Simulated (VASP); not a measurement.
## MnS: single point with RPBE

Crystal: MnS.

```
Mn S
1.0
     0.00000    2.63877    2.63877
     2.63877    0.00000    2.63877
     2.63877    2.63877    0.00000
Mn S
1 1
Direct
  0.00000 0.00000 0.00000
  0.50000 0.50000 0.50000
```

| Property | Result |
| --- | --- |
| Program | VASP 6.6.1 |
| Task | single point |
| Functional | RPBE |
| Potentials or basis | VASP PAW PBE potentials, release 64 (Mn_pv, S) |
| Cutoff | 520 eV |
| k mesh | 9 × 9 × 9 |
| Occupations | fermi-dirac, width 0.05 eV |
| Spin | collinear spin, ferromagnetic start |
| Starting moments | [4.0, 0.0] μB |

```yaml
Pressure: -1.6 GPa
Net_moment: 4.84 μB per cell
Site_moments: Mn +4.36; S +0.11 μB
Valence_electrons_inside_the_program's_atomic_spheres: Mn 11.26; S 3.74
```

Levels at points of the mesh, in eV from the Fermi level:
Spin up:
| k point | band 9 | band 10 | band 11 | band 12 | band 13 | band 14 | band 15 | band 16 |
| --- | --- | --- | --- | --- | --- | --- | --- | --- |
| (0.00, 0.00, 0.00) | -3.38 | -1.86 | -1.86 | -1.86 | 1.47 | 8.45 | 8.45 | 8.45 |
Spin down:
```
           k point  band 4  band 5  band 6  band 7  band 8  band 9  band 10  band 11
(0.00, 0.00, 0.00)  -14.05   -1.65   -1.65   -1.65    0.48    0.48     0.48     0.48
```

Run time: 100 s on 1 thread of Oxide Virtual Turin-like Processor, with other jobs on the host, peak memory 0.15 GiB.

Caveat: the PAW data sets were made with another functional, which shifts forces and pressure a little; a cell with one magnetic atom can't hold antiferromagnetic order, which such compounds often take; semilocal functionals often make such compounds metallic where correlation or magnetic order opens a gap, which also shifts bond lengths. With open d or f shells a metallic result of RPBE can be an artefact of self-interaction; +U or a hybrid may open a gap.
